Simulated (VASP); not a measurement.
# P in VASP: a series of runs, part 2 of 2

VASP 6.6.1. The steps go on from the part before.

## 4. Single point, LDA

This run uses another cell than the first one.

INCAR reads:

```
SYSTEM = P
PREC = Accurate
ENCUT = 520
EDIFF = 1E-6
ISMEAR = 0
SIGMA = 0.02
LREAL = .False.
LASPH = .True.
NELM = 80
ALGO = Normal
ISIF = 2
LWAVE = .False.
LCHARG = .False.
LDIPOL = .True.
IDIPOL = 3
DIPOL = 0.5 0.5 0.500
NBANDS = 18
```

KPOINTS reads:

```
Automatic mesh
0
Gamma
  10 8 1
  0 0 0
```

POSCAR reads:

```
P
1.0
    3.2961957556      0.0000000000      0.0000000000
    0.0000000000      4.4391263596      0.0000000000
    0.0000000000      0.0000000000     30.3376758692
P
4
Direct
    0.0000000000      0.5825038165      0.4650088327
    0.5000000000      0.9174961835      0.4650088327
    0.5000000000      0.0825038165      0.5349911673
    0.0000000000      0.4174961835      0.5349911673
```

Potentials or basis: VASP PAW LDA potentials, release 64 (P).

On the command line:

```console
$ cat potpaw_LDA.64/P/POTCAR > POTCAR
$ mpirun -np 1 vasp_std > vasp.out
```

OUTCAR:

```text
SYSTEM = P
   PREC = Accurate
   ENCUT = 520
   EDIFF = 1E-6
   ISMEAR = 0
   LREAL = .False.
   LASPH = .True.
   NELM = 80
   ISIF = 2

 ion  position               nearest neighbor table
   1  0.000  0.583  0.465-   2 2.22   2 2.22   4 2.25
   2  0.500  0.917  0.465-   1 2.22   1 2.22   3 2.25
   3  0.500  0.083  0.535-   4 2.22   4 2.22   2 2.25
   4  0.000  0.417  0.535-   3 2.22   3 2.22   1 2.25

  LATTYP: Found a simple orthorhombic cell.
 ALAT       =     3.2961957556
 B/A-ratio  =     1.3467423323
 C/A-ratio  =     9.2038453170

  Lattice vectors:

 A1 = (   3.2961957556,   0.0000000000,   0.0000000000)
 A2 = (   0.0000000000,   4.4391263596,   0.0000000000)
 A3 = (   0.0000000000,   0.0000000000,  30.3376758692)

Analysis of symmetry for initial positions (statically):
=====================================================================
 Subroutine PRICEL returns:
 Original cell was already a primitive cell.

 Routine SETGRP: Setting up the symmetry group for a
 simple orthorhombic supercell.

 Subroutine GETGRP returns: Found  8 space group operations
 (whereof  4 operations were pure point group operations)
[... 181 lines left out ...]

 k-point     1 :       0.0000    0.0000    0.0000
  band No.  band energies     occupation
      1     -18.3283      2.00000
      2     -15.7114      2.00000
      3     -12.2006      2.00000
      4      -8.9985      2.00000
      5      -7.9394      2.00000
      6      -7.7270      2.00000
[... 481 lines left out ...]
      5      -8.4396      2.00000
      6      -8.4396      2.00000
[... 10 lines left out ...]
     17       2.8316      0.00000
     18       2.8316      0.00000

 [... further k-points ...]

------------------------ aborting loop because EDIFF is reached ----------------------------------------

 vacuum level on the upper side and lower side of the slab       (xc-potential included)        -0.006        -0.006

  FORCE on cell =-STRESS in cart. coord.  units (eV):
  Direction    XX          YY          ZZ          XY          YZ          ZX
  --------------------------------------------------------------------------------------
  -------------------------------------------------------------------------------------
  Total       -1.4243366     -1.1920750     -0.8228394      0.0000000      0.0000000      0.0000000
  in kB       -5.1407964     -4.3025048     -2.9698385      0.0000000      0.0000000      0.0000000
  external PRESSURE =      -4.1377132 kB  Pullay stress =       0.0000000 kB

 VOLUME and BASIS-vectors are now :
 -----------------------------------------------------------------------------
  energy-cutoff  :      520.00
  volume of cell :      443.91
      direct lattice vectors                 reciprocal lattice vectors
     3.296195756  0.000000000  0.000000000     0.303380040  0.000000000  0.000000000
     0.000000000  4.439126360  0.000000000     0.000000000  0.225269551  0.000000000
     0.000000000  0.000000000 30.337675869     0.000000000  0.000000000  0.032962314

 POSITION                                       TOTAL-FORCE (eV/Angst)
 -----------------------------------------------------------------------------------
      0.00000      2.58581     14.10729         0.000000      0.145710      0.190550
      1.64810      4.07288     14.10729        -0.000000     -0.145710      0.190550
      1.64810      0.36624     16.23039         0.000000      0.145710     -0.190550
      0.00000      1.85332     16.23039        -0.000000     -0.145710     -0.190550
 -----------------------------------------------------------------------------------
    total drift:                                0.000000      0.000000     -0.000000

  FREE ENERGIE OF THE ION-ELECTRON SYSTEM (eV)
  ---------------------------------------------------
  free  energy   TOTEN  =       -23.7440555892 eV

  energy  without entropy=      -23.7440555892  energy(sigma->0) =      -23.74405559

 vacuum level on the upper side and lower side of the slab         1.900         1.900
```

stdout:

```text
POSCAR found type information on POSCAR P
 POSCAR found :  1 types and       4 ions
 scaLAPACK will be used
 LDA part: xc-table for (Slater(with rela. corr.)+CA(PZ))
 , standard interpolation
 POSCAR, INCAR and KPOINTS ok, starting setup
 FFT: planning ... GRIDC
 FFT: planning ... GRID_SOFT
 FFT: planning ... GRID
 WAVECAR not read
 entering main loop
```

Wall time 6.3 min (1 thread of Intel Xeon Platinum 8488C (Sapphire Rapids), shared host); peak memory 0.48 GiB.

Results:

```yaml
Free_energy: -23.7441 eV
Largest_force: 0.240 eV/Å
Band_gap_on_the_k_mesh: 0.66 eV
```

Forces in eV/Å, atoms in the order of the input:
```
P    0.000  0.146  0.191
P    0.000 -0.146  0.191
P    0.000  0.146 -0.191
P    0.000 -0.146 -0.191
```

Levels at points of the mesh, in eV from the valence-band top:
| k point | band 8 | band 9 | band 10 | band 11 | band 12 | band 13 |
| --- | --- | --- | --- | --- | --- | --- |
| (0.00, 0.00, 0.00) | -1.92 | -1.77 | 0.00 | 0.66 | 1.49 | 2.65 |
| (0.50, 0.00, 0.00) | -2.74 | -2.05 | -2.05 | 1.19 | 1.19 | 1.85 |
| (0.00, 0.50, 0.00) | -2.57 | -1.05 | -1.05 | 2.03 | 2.03 | 3.42 |
| (0.50, 0.50, 0.00) | -4.90 | -1.31 | -1.31 | 2.33 | 2.33 | 4.20 |

## 5. The runs side by side

| level | potentials or basis | cell | gap on the mesh (eV) | largest force (eV/Å) |
| --- | --- | --- | --- | --- |
| PBE+D3(BJ) | VASP PAW PBE potentials, release 64 (P) | a = 3.323, b = 4.165, c = 30.338 Å, 4 atoms, atomic positions A | 0.25 | 0.20 |
| PBE+D3(BJ) | VASP PAW PBE potentials, release 64 (P) | a = 3.296, b = 4.439, c = 30.338 Å, 4 atoms, atomic positions B | 0.75 | 0.05 |
| LDA | VASP PAW LDA potentials, release 64 (P) | a = 3.296, b = 4.439, c = 30.338 Å, 4 atoms, atomic positions B | 0.66 | 0.24 |

Alike in all rows: task single point; no spin polarisation; k mesh 10 × 8 × 1; cutoff (eV) 520; smearing gaussian 0.02 eV.

Total energies depend on the potentials used, so only differences within one code and one set of settings carry meaning.
